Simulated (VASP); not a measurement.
A run of VASP 6.6.1:

The input INCAR:

```
PREC = Accurate
ENCUT = 520
EDIFF = 1E-6
ISMEAR = 0
SIGMA = 0.1
LREAL = F
LASPH = T
NELM = 100
ALGO = Normal
ISIF = 2
LWAVE = F
LCHARG = F
GGA = PE
NBANDS = 28
```

The input KPOINTS:

```
Automatic mesh
0
Gamma
  6 6 4
```

POSCAR

```
PbSe
1.0
    3.7676732500      0.0000000000      0.0000000000
   -1.8838366300      3.2629007500      0.0000000000
    0.0000000000      0.0000000000      7.0728428100
Pb Se
2 2
Direct
    0.6666666700      0.3333333300      0.7500000000
    0.3333333300      0.6666666700      0.2500000000
    0.0000000000      0.0000000000      0.0000000000
    0.0000000000      0.0000000000      0.5000000000
```

Potentials or basis: VASP PAW PBE potentials, release 64 (Pb_d, Se).

Command:

```bash
$ cat potpaw_PBE.64/Pb_d/POTCAR potpaw_PBE.64/Se/POTCAR > POTCAR
$ mpirun -np 1 vasp_std > vasp.out
```

Hardware: 1 thread of Intel(R) Xeon(R) 6975P-C (Granite Rapids), on a shared host.

How long does it take, and how much memory?

Wall time 30 s on 1 thread of Intel(R) Xeon(R) 6975P-C (Granite Rapids) (shared host), peak memory 0.2 GiB. Counts: scf iterations 14, k points 21.
